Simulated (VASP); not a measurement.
# SrTiO3 (Pm-3m) in VASP: further runs, part 2 of 2

VASP 6.6.1. Earlier steps stand in the parts before.

## 4. Single point, PBE+U

Input file INCAR:

```
SYSTEM = SrTiO3
PREC = Accurate
ENCUT = 520
EDIFF = 1E-7
ISMEAR = 0
SIGMA = 0.02
LREAL = Auto
LASPH = .True.
NELM = 150
ALGO = Normal
ISIF = 2
LWAVE = .False.
LCHARG = .True.
LMAXMIX = 4
LDAU = .True.
LDAUTYPE = 2
LDAUL = -1 2 -1
LDAUU = 0 4 0
LDAUJ = 0 0 0
LDAUPRINT = 1
GGA = PE
LELF = .True.
LVHAR = .True.
NBANDS = 96
```

Input file KPOINTS:

```
Automatic mesh
0
Gamma
  2 2 2
  0.5 0.5 0.5
```

Input file POSCAR:

```
SrTiO3
1.0
   -3.9471414569      3.9471414569      3.9471414569
    3.9471414569     -3.9471414569      3.9471414569
    3.9471414569      3.9471414569     -3.9471414569
Sr Ti O
4 4 12
Direct
    0.0000000000      0.5000000000      0.5000000000
    0.5000000000      0.0000000000      0.5000000000
    0.5000000000      0.5000000000      0.0000000000
    0.0000000000      0.0000000000      0.0000000000
    0.5000000000      0.5000000000      0.5000000000
    0.0000000000      0.0000000000      0.5000000000
    0.0000000000      0.5000000000      0.0000000000
    0.5000000000      0.0000000000      0.0000000000
    0.2500000000      0.5000000000      0.2500000000
    0.7500000000      0.0000000000      0.2500000000
    0.7500000000      0.5000000000      0.7500000000
    0.2500000000      0.0000000000      0.7500000000
    0.2500000000      0.2500000000      0.5000000000
    0.7500000000      0.7500000000      0.5000000000
    0.7500000000      0.2500000000      0.0000000000
    0.2500000000      0.7500000000      0.0000000000
    0.5000000000      0.7500000000      0.7500000000
    0.0000000000      0.2500000000      0.7500000000
    0.0000000000      0.7500000000      0.2500000000
    0.5000000000      0.2500000000      0.2500000000
```

Potentials or basis: VASP PAW PBE potentials, release 64 (Sr_sv, Ti_sv, O).

On the command line:

```bash
> cat potpaw_PBE.64/Sr_sv/POTCAR potpaw_PBE.64/Ti_sv/POTCAR potpaw_PBE.64/O/POTCAR > POTCAR
> mpirun -np 1 vasp_std > vasp.out
```

OUTCAR:

```text
SYSTEM = SrTiO3
   PREC = Accurate
   ENCUT = 520
   EDIFF = 1E-7
   ISMEAR = 0
   LREAL = Auto
   LASPH = .True.
   NELM = 150
   ISIF = 2
   GGA = PE

 ion  position               nearest neighbor table
   1  0.000  0.500  0.500-   9 2.79  11 2.79  12 2.79  13 2.79  14 2.79  16 2.79  17 2.79  18 2.79
                            19 2.79  15 2.79  10 2.79  20 2.79   5 3.42   7 3.42   6 3.42   6 3.42
   2  0.500  0.000  0.500-  10 2.79  11 2.79  12 2.79  13 2.79  14 2.79  15 2.79  17 2.79  18 2.79
                            20 2.79  16 2.79   9 2.79  19 2.79   5 3.42   8 3.42   6 3.42   5 3.42
   3  0.500  0.500  0.000-   9 2.79  10 2.79  11 2.79  14 2.79  15 2.79  16 2.79  17 2.79  19 2.79
[... 553 lines left out ...]
  external PRESSURE =      26.7854192 kB  Pullay stress =       0.0000000 kB

 VOLUME and BASIS-vectors are now :
 -----------------------------------------------------------------------------
  energy-cutoff  :      520.00
  volume of cell :      245.98
      direct lattice vectors                 reciprocal lattice vectors
    -3.947141457  3.947141457  3.947141457     0.000000000  0.126673950  0.126673950
     3.947141457 -3.947141457  3.947141457     0.126673950  0.000000000  0.126673950
     3.947141457  3.947141457 -3.947141457     0.126673950  0.126673950  0.000000000

 POSITION                                       TOTAL-FORCE (eV/Angst)
 -----------------------------------------------------------------------------------
      3.94714      0.00000      0.00000        -0.000000      0.000000     -0.000000
      0.00000      3.94714      0.00000        -0.000000      0.000000     -0.000000
      0.00000      0.00000      3.94714         0.000000     -0.000000     -0.000000
      0.00000      0.00000      0.00000        -0.000000      0.000000      0.000000
      1.97357      1.97357      1.97357        -0.000000     -0.000000     -0.000000
      1.97357      1.97357     -1.97357        -0.000000     -0.000000      0.000000
[... 12 lines left out ...]
      3.94714     -1.97357      1.97357         0.000000     -0.000000      0.000000
      0.00000      1.97357      1.97357        -0.000000      0.000000      0.000000
 -----------------------------------------------------------------------------------
    total drift:                               -0.000000      0.000000     -0.000000

  FREE ENERGIE OF THE ION-ELECTRON SYSTEM (eV)
  ---------------------------------------------------
  free  energy   TOTEN  =      -149.5769333432 eV

  energy  without entropy=     -149.5769333432  energy(sigma->0) =     -149.57693334
```

OSZICAR:

```text
N       E                     dE             d eps       ncg     rms          rms(c)
DAV:   1     0.214998984144E+04    0.21500E+04   -0.81183E+04   384   0.183E+03
DAV:   2     0.201705626253E+03   -0.19483E+04   -0.18605E+04   416   0.543E+02
DAV:   3    -0.166587006226E+03   -0.36829E+03   -0.36252E+03   448   0.219E+02
DAV:   4    -0.193303003156E+03   -0.26716E+02   -0.26626E+02   520   0.607E+01
DAV:   5    -0.195113991186E+03   -0.18110E+01   -0.18096E+01   664   0.125E+01    0.518E+01
DAV:   6    -0.147772550931E+03    0.47341E+02   -0.24870E+02   552   0.752E+01    0.319E+01
DAV:   7    -0.149565227629E+03   -0.17927E+01   -0.32369E+01   472   0.179E+01    0.190E+01
DAV:   8    -0.149652716172E+03   -0.87489E-01   -0.60305E+00   480   0.108E+01    0.379E+00
DAV:   9    -0.149561703204E+03    0.91013E-01   -0.90086E-01   520   0.471E+00    0.180E+00
DAV:  10    -0.149587198083E+03   -0.25495E-01   -0.40606E-01   496   0.231E+00    0.908E-01
DAV:  11    -0.149576614328E+03    0.10584E-01   -0.88752E-02   488   0.106E+00    0.296E-01
DAV:  12    -0.149576572377E+03    0.41951E-04   -0.55770E-03   544   0.376E-01    0.131E-01
DAV:  13    -0.149576891244E+03   -0.31887E-03   -0.67473E-04   520   0.105E-01    0.475E-02
DAV:  14    -0.149576932316E+03   -0.41072E-04   -0.15800E-04   528   0.406E-02    0.137E-02
DAV:  15    -0.149576934547E+03   -0.22314E-05   -0.15256E-05   528   0.204E-02    0.800E-03
DAV:  16    -0.149576933719E+03    0.82794E-06   -0.38413E-06   536   0.127E-02    0.268E-03
DAV:  17    -0.149576933434E+03    0.28550E-06   -0.26200E-07   360   0.211E-03    0.187E-03
DAV:  18    -0.149576933343E+03    0.90324E-07   -0.12126E-07   264   0.211E-03
   1 F= -.14957693E+03 E0= -.14957693E+03  d E =-.734970E-18
```

Run time: 6.3 min. Hardware: 1 thread of Intel Xeon 8259CL, shared host; peak memory 0.4 GiB.

What came out:

```yaml
Free_energy: -149.5769 eV
Pressure: 2.7 GPa
Band_gap_on_the_k_mesh: 2.43 eV
```

Levels at points of the mesh, in eV from the valence-band top:
```
           k point  band 78  band 79  band 80  band 81  band 82  band 83
(0.25, 0.25, 0.25)    -0.55    -0.55    -0.55     3.71     3.71     3.71
```

Eigenvalues of the final occupation matrices:
| site | spin | trace | eigenvalues |
| --- | --- | --- | --- |
| site 5 d | 1 | 0.80 | 0.10 0.10 0.10 0.25 0.25 |
| site 5 d | 2 | 0.80 | 0.10 0.10 0.10 0.25 0.25 |
| site 6 d | 1 | 0.80 | 0.10 0.10 0.10 0.25 0.25 |
| site 6 d | 2 | 0.80 | 0.10 0.10 0.10 0.25 0.25 |
| site 7 d | 1 | 0.80 | 0.10 0.10 0.10 0.25 0.25 |
| site 7 d | 2 | 0.80 | 0.10 0.10 0.10 0.25 0.25 |
| site 8 d | 1 | 0.80 | 0.10 0.10 0.10 0.25 0.25 |
| site 8 d | 2 | 0.80 | 0.10 0.10 0.10 0.25 0.25 |

Caveat: the k points lie up to 0.56 Å⁻¹ apart; a shifted mesh leaves out Γ, where band edges can lie. A k mesh can miss the band edges.

## 5. Relaxation of cell and atoms, PBE+U

This run uses another cell than the first one, of 11.98 Å³/atom.

Input file INCAR:

```
PREC     = Accurate       # precision mode
ENCUT    = 600            # plane-wave cutoff, eV
EDIFF    = 1E-7           # SCF threshold, eV
ISMEAR   = 0              # smearing method
SIGMA    = 0.02           # smearing width, eV
LREAL    = F              # projectors in reciprocal space
LASPH    = T              # aspherical terms in the spheres
NELM     = 150            # most SCF steps
ALGO     = Normal         # electronic algorithm
ISIF     = 3              # what is computed and relaxed
LWAVE    = F              # write WAVECAR
LCHARG   = F              # write CHGCAR
LMAXMIX  = 4              # l up to which the mixer works
LDAU     = T              # DFT+U
LDAUTYPE = 2            
LDAUL    = -1 2 -1        # shell
LDAUU    = 0 4 0          # U, eV
LDAUJ    = 0 0 0        
LDAUPRINT= 1            
GGA      = PE             # functional
IBRION   = 2              # ionic algorithm
NSW      = 100            # ionic steps
EDIFFG   = -0.005         # ionic threshold
```

Input file KPOINTS:

```
regular mesh
0
Gamma
  6 6 6
```

Input file POSCAR:

```
SrTiO3
1.0
    3.9127013100      0.0000000000      0.0000000000
    0.0000000000      3.9127013100      0.0000000000
    0.0000000000      0.0000000000      3.9127013100
Sr Ti O
1 1 3
Direct
    0.0000000000      0.0000000000      0.0000000000
    0.5000000000      0.5000000000      0.5000000000
    0.5000000000      0.0000000000      0.5000000000
    0.5000000000      0.5000000000      0.0000000000
    0.0000000000      0.5000000000      0.5000000000
```

On the command line:

```bash
> cat potpaw_PBE.64/Sr_sv/POTCAR potpaw_PBE.64/Ti_sv/POTCAR potpaw_PBE.64/O/POTCAR > POTCAR
> mpirun -np 1 vasp_std > vasp.out
```

Run time: 2.4 min. Hardware: 1 thread of Intel Xeon 8259CL, shared host; peak memory 0.21 GiB.

The run converged. Its results:

* Free energy: -37.4149 eV
* Relaxed volume: 12.49 Å³/atom
* Relaxed cell: a = 3.967 Å, b = 3.967 Å, c = 3.967 Å, α = 90.00°, β = 90.00°, γ = 90.00°
* Space group after relaxing (to 0.1 Å): Pm-3m (No. 221)
* Energy gained by relaxing: 11.3 meV/atom
* Ionic steps: 3
* Pressure after relaxing: 0.0 GPa
* Band gap on the k mesh: 2.27 eV (least direct gap 2.71 eV)

The path:
```tsv
step	energy change (eV)	largest force (eV/Å)	pressure (GPa)	volume (Å³)
1	0.0000	0.0000	7.46	59.90
2	-0.0109	0.0000	-5.82	64.87
3	-0.0567	0.0000	-0.03	62.44
```

Final structure:
```yaml
crystal:
  lattice:
    - [3.96726, 0.00000, 0.00000]
    - [0.00000, 3.96726, 0.00000]
    - [0.00000, 0.00000, 3.96726]
  atoms:
    - { symbol: Sr, position: [0.00000, 0.00000, 0.00000] }
    - { symbol: Ti, position: [0.50000, 0.50000, 0.50000] }
    - { symbol: O, position: [0.50000, 0.00000, 0.50000] }
    - { symbol: O, position: [0.50000, 0.50000, 0.00000] }
    - { symbol: O, position: [0.00000, 0.50000, 0.50000] }
```

Levels at points of the mesh, in eV from the valence-band top:
```tsv
k point	band 16	band 17	band 18	band 19	band 20	band 21	band 22	band 23	band 24
(0.00, 0.00, 0.00)	-1.11	-1.11	-0.44	-0.44	-0.44	2.27	2.27	2.27	4.01
(0.50, 0.00, 0.00)	-2.14	-2.14	-1.86	-0.80	-0.80	2.45	4.00	4.00	4.02
(0.50, 0.50, 0.00)	-2.60	-1.91	-1.54	-1.54	-0.09	4.01	4.01	4.47	4.87
(0.50, 0.50, 0.50)	-3.52	-3.52	0.00	0.00	0.00	4.65	4.65	4.65	6.70
```

Eigenvalues of the final occupation matrices:
```
    site  spin  trace               eigenvalues
site 2 d     1   0.79  0.10 0.10 0.10 0.24 0.24
site 2 d     2   0.79  0.10 0.10 0.10 0.24 0.24
```

A k mesh can miss the band edges.

## 6. The runs side by side

```tsv
task	cell	k mesh	cutoff (eV)	gap on the mesh (eV)	pressure (GPa)
single point	a = 3.947 Å, 5 atoms, atomic positions A	6 × 6 × 6	520	2.31	2.7
single point	a = 6.837 Å, angles 109.5°, 20 atoms, atomic positions B	2 × 2 × 2, shifted	520	2.43	2.7
relaxation of cell and atoms	relaxed from a = 3.913 Å, 5 atoms, atomic positions A	6 × 6 × 6	600	2.27	0.0
```

Alike in all rows: level PBE+U; potentials or basis VASP PAW PBE potentials, release 64 (Sr_sv, Ti_sv, O); no spin polarisation; Ti d U = 4.0 eV; smearing gaussian 0.02 eV.

Caveats: some runs use coarse meshes; a shifted mesh leaves out Γ, where band edges can lie (at least some runs).

Total energies depend on the potentials used, so only differences within one code and one set of settings carry meaning.
